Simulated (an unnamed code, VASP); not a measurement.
# One calculation of K2ZnCdC6N6, two programs

```xyz
16
Lattice="0.0000 5.1785 5.1785 5.1785 0.0000 5.1785 5.1785 5.1785 0.0000" Properties=species:S:1:pos:R:3 pbc="T T T"
K     2.5892    2.5892    2.5892
K     7.7677    7.7677    7.7677
Zn    5.1785    5.1785    5.1785
Cd    0.0000    0.0000    0.0000
C     2.0010    5.1785    5.1785
C     5.1785    2.0010    5.1785
C     5.1785    5.1785    2.0010
C     8.3560    5.1785    5.1785
C     5.1785    8.3560    5.1785
C     5.1785    5.1785    8.3560
N     3.1710    5.1785    5.1785
N     5.1785    3.1710    5.1785
N     5.1785    5.1785    3.1710
N     7.1860    5.1785    5.1785
N     5.1785    7.1860    5.1785
N     5.1785    5.1785    7.1860
```

Alike in both runs: task relaxation of cell and atoms; functional PBE; k mesh 4 × 4 × 4; occupations gaussian, width 0.1 eV; no spin polarisation.

|  | VASP | unnamed code |
| --- | --- | --- |
| version | VASP 6.6.1 | unnamed code |
| potentials or method | VASP PAW PBE potentials, release 64 (K_sv, Zn, Cd, C, N), cutoff 600 eV | scalar-relativistic, plane waves, PAW |
| valence electrons in the cell | 96 | 104 |

|  | VASP | unnamed code | unnamed code less VASP |
| --- | --- | --- | --- |
| gap on the k mesh at the Fermi level, each at its own relaxed structure (eV) | 3.53 | 3.55 | +0.015 |
| relaxed volume (Å³/atom) | 23.27 | 23.26 | -0.008 |
| relaxed length of the cell vector where the two differ most in proportion (Å) | 8.075 | 8.074 | -0.0010 |

VASP's potentials hold 96 valence electrons a cell and the unnamed code's 104, so a difference there can come from the potentials and not from the codes.

Noted on VASP's run: the standard files for N, O and F lose accuracy on very short bonds; the volume moved by over 15 %.

How long it took:

- unnamed code: 100 s of wall time on 1 thread of an Intel Xeon Platinum 8375C (Ice Lake), started by `dft run input.yaml --threads 1 --pin off --max-ram 2560MiB --backend cpu --events-out ev --progress --plain --runs-dir out`.

Each time is that of a single run on a shared host, so it is rough. The unnamed code's time covers its whole relaxation, of 10 steps. The unnamed code was a development build. These times show the scale of the cost.
